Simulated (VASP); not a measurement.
Wanted: the native input for a VASP 6.6.1 run.

* Task: single point
* Functional: PBE
* Dispersion: D3(BJ)
* Potentials or basis: VASP PAW PBE potentials, release 64 (Se, W_sv, S, H)
* Cutoff: 400 eV
* k mesh: 3 × 3 × 1
* Occupations: gaussian, width 0.05 eV
* Spin: no spin polarisation
* Dipole correction: yes
* Further INCAR settings: ALGO = Normal; EDIFF = 1e-06; NBANDS = 127; NELMDL = -8

The structure of H2W8Se16S lies in POSCAR:

```
H2W8Se16S
1.0
    6.5580552421      0.0000000000      0.0000000000
   -3.2790276211      5.6794424391      0.0000000000
    0.0000000000      0.0000000000     27.7630513342
Se W S H
16 8 1 2
Direct
    0.1666666667      0.3333333333      0.2881527648
    0.1666666667      0.8333333333      0.2881527648
    0.6666666667      0.3333333333      0.2881527648
    0.6666666667      0.8333333333      0.2881527648
    0.1666666667      0.3333333333      0.4094918995
    0.1666666667      0.8333333333      0.4094918995
    0.6666666667      0.3333333333      0.4094918995
    0.6666666667      0.8333333333      0.4094918995
    0.3333578104      0.1660129448      0.5184819637
    0.3336212086      0.6660717660      0.5186782770
    0.8338793677      0.1659289028      0.5186410462
    0.8338075664      0.6664711436      0.5186270819
    0.3344115630      0.1664365065      0.6401433784
    0.3334773302      0.6660700157      0.6402299960
    0.8333026849      0.1665142178      0.6398923157
    0.8332982842      0.6652477024      0.6398960792
    0.3333333333      0.1666666667      0.3488223321
    0.3333333333      0.6666666667      0.3488223321
    0.8333333333      0.1666666667      0.3488223321
    0.8333333333      0.6666666667      0.3488223321
    0.1674667711      0.3327204167      0.5793908315
    0.1673998984      0.8332847330      0.5793895432
    0.6664286623      0.3325138559      0.5791236384
    0.6667036341      0.8325917604      0.5793906341
    0.0381811873      0.0083870455      0.7647088924
   -0.0643310778     -0.1997081103      0.7408899588
   -0.0727713093      0.0897268383      0.7360471475
```

One way to write it, as run:

INCAR

```
SYSTEM = H2W8Se16S
PREC = Accurate
ENCUT = 400
EDIFF = 1E-6
ISMEAR = 0
SIGMA = 0.05
LREAL = .FALSE.
LASPH = .TRUE.
NELM = 120
ALGO = Normal
ISIF = 2
LWAVE = .FALSE.
LCHARG = .FALSE.
LDIPOL = .TRUE.
IDIPOL = 3
DIPOL = 0.5 0.5 0.496
GGA = PE
IVDW = 12
NBANDS = 127
GGA_COMPAT = .FALSE.
NELMDL = -8
```

KPOINTS

```
regular mesh
0
G
  3 3 1
  0 0 0
```

Potentials or basis: VASP PAW PBE potentials, release 64 (Se, W_sv, S, H).

The run is started by

```sh
$ cat potpaw_PBE.64/Se/POTCAR potpaw_PBE.64/W_sv/POTCAR potpaw_PBE.64/S/POTCAR potpaw_PBE.64/H/POTCAR > POTCAR
$ mpirun -np 1 vasp_std > vasp.out
```

Results of the run:

```
Largest force              : 0.110 eV/Å
Band gap on the k mesh     : 1.27 eV (least direct gap 1.35 eV)
Dispersion energy per atom : -0.370 eV
```

Caveat: spin-orbit coupling is left out, which moves the levels of the heavy elements.

It took 29 min on 1 thread of Intel(R) Xeon(R) Platinum 8375C CPU @ 2.90GHz (Ice Lake) (shared host), peak memory 1.1 GiB.
